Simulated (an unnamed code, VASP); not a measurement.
**Al3Cu2: VASP beside the unnamed code**

The input INCAR:

```
SYSTEM = Al3Cu2
PREC     = Accurate       ! precision mode
ENCUT    = 520            ! plane-wave cutoff, eV
EDIFF    = 1E-6           ! SCF threshold, eV
ISMEAR   = 0              ! smearing method
SIGMA    = 0.15           ! smearing width, eV
LREAL    = .FALSE.        ! projectors in reciprocal space
LASPH    = .TRUE.         ! aspherical terms in the spheres
NELM     = 80             ! most SCF steps
ALGO     = Fast           ! electronic algorithm
ISIF     = 2              ! what is computed and relaxed
LWAVE    = .FALSE.        ! write WAVECAR
LCHARG   = .TRUE.         ! write CHGCAR
GGA      = PS             ! functional
LELF     = .TRUE.         ! ELF
LVHAR    = .TRUE.       
NBANDS   = 24             ! bands
```

The input KPOINTS:

```
regular mesh
0
G
  12 12 10
  0 0 0
```

Contents of POSCAR:

```
Al3Cu2
1.0
    4.1256249056     -0.0451510148     -0.0132767120
   -2.1019143785      3.7399908127     -0.0259507431
   -0.0161387183     -0.0457425351      5.0900966714
Al Cu
3 2
Direct
   -0.0231023911     -0.0137676562      0.0188344796
    0.3392693222      0.5515050913      0.3811599109
    0.6050884108      0.4078124548      0.6024661102
    0.3529343900      0.7133983383      0.8814999782
    0.7258102681      0.3410517720      0.1160395211
```

Input for the unnamed code:

```yaml
crystal:
  lattice:
    - [4.1256249056, -0.0451510148, -0.013276712]
    - [-2.1019143785, 3.7399908127, -0.0259507431]
    - [-0.0161387183, -0.0457425351, 5.0900966714]
  atoms:
    - { symbol: Al, position: [-0.0231023911, -0.0137676562, 0.0188344796] }
    - { symbol: Al, position: [0.3392693222, 0.5515050913, 0.3811599109] }
    - { symbol: Al, position: [0.6050884108, 0.4078124548, 0.6024661102] }
    - { symbol: Cu, position: [0.35293439, 0.7133983383, 0.8814999782] }
    - { symbol: Cu, position: [0.7258102681, 0.341051772, 0.1160395211] }
basis:
  ecutwfc: 420
kpoints:
  mp_grid: { grid: [12, 12, 10] }
hamiltonian:
  xc: pbesol
scf:
  occupations: { method: gaussian, width: 0.15 }
output:
  forces: true
  stress: true
  eigenvalues: true
```

Change from the starting cell: all atoms moved at random (sigma 0.22 Å a component), cell strained at random (sigma 0.03).

Alike in both runs: task single point; functional PBEsol; k mesh 12 × 12 × 10; occupations gaussian, width 0.15 eV; no spin polarisation.

|  | VASP | unnamed code |
| --- | --- | --- |
| version | VASP 6.6.1 | unnamed code |
| potentials or method | VASP PAW PBE potentials, release 64 (Al, Cu) | scalar-relativistic, plane waves, PAW |
| plane-wave cutoff (eV) | 520 | 420 |
| valence electrons in the cell | 31 | 47 |

The unnamed code gave:

- gap on the k mesh at the Fermi level (eV): none
- pressure (GPa): 10.2
- traceless stress, the component that is largest in VASP (GPa): 18.56
- rms of the force components (eV/Å): 4.578

**Question.** Which values does VASP return?

**Answer.** gap on the k mesh at the Fermi level (eV): none; pressure (GPa): 10.3; traceless stress, the component that is largest in VASP (GPa): 18.57; rms of the force components (eV/Å): 4.587.

VASP's potentials were made for PBE, not for PBEsol. Atom by atom the forces differ by 0.010 eV/Å (rms over components). A gap of «none» marks a metal or a gap that the smearing closes. VASP's potentials hold 31 valence electrons a cell and the unnamed code's 47, so a difference there can come from the potentials and not from the codes.

Time and hardware:

|  | VASP | unnamed code |
| --- | --- | --- |
| wall time | not given | 142 s |
| run on | 1 core | 2 threads |
| processor | Intel Xeon 8259CL | AMD EPYC (Zen 3) |
| launch command | `mpirun -np 1 vasp_std > vasp.out` | `dft run input.yaml --threads 2 --pin off --max-ram 5120MiB --backend cpu --events-out ev --progress --plain --runs-dir out` |

Each time is that of a single run on a shared host, so it is rough. A time includes anything else that the run computed. The unnamed code was a development build.
